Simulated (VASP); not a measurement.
Input of a VASP 6.6.1 run:

The input INCAR:

```
ALGO = Normal
EDIFF = 1E-7
ENCUT = 520
GGA = PS
ISIF = 2
ISMEAR = 0
LASPH = True
LCHARG = True
LELF = True
LREAL = False
LVHAR = True
LWAVE = False
NBANDS = 16
NELM = 100
PREC = Accurate
SIGMA = 0.05
```

File KPOINTS:

```
k-points
0
Gamma
  8 8 8
```

The input POSCAR:

```
AcSi2
1.0
    4.1530903360      0.0000000000      0.0000000000
   -2.0765451680      3.5966817352      0.0000000000
    0.0000000000      0.0000000000      4.5755069047
Ac Si
1 2
Direct
    0.0000000000      0.0000000000      0.0000000000
    0.3333333333      0.6666666667      0.5000000000
    0.6666666667      0.3333333333      0.5000000000
```

Potentials or basis: VASP PAW PBE potentials, release 64 (Ac, Si).

The run is started by

```sh
$ cat potpaw_PBE.64/Ac/POTCAR potpaw_PBE.64/Si/POTCAR > POTCAR
$ mpirun -np 1 vasp_std > vasp.out
```

Estimate the band gap on the k mesh.

zero (an odd number of electrons rules out a gap without spin polarisation).

What does it give for the pressure?

0.0 GPa.

Stress tensor (GPa, compression positive):
```
 0.11  0.00  0.00
 0.00  0.11  0.00
 0.00  0.00 -0.09
```

Caveat: the PAW data sets were made with another functional, which shifts forces and pressure a little; spin-orbit coupling is left out, which moves the levels of the heavy elements; an odd number of electrons without spin polarisation forces a metal; a magnetic or distorted state may lie lower.

The PBEsol single point behind this (3 atoms in its input) took 26 s of wall time on one MPI rank of Intel Xeon 6975P-C (Granite Rapids). The host was shared, so the time is rough.
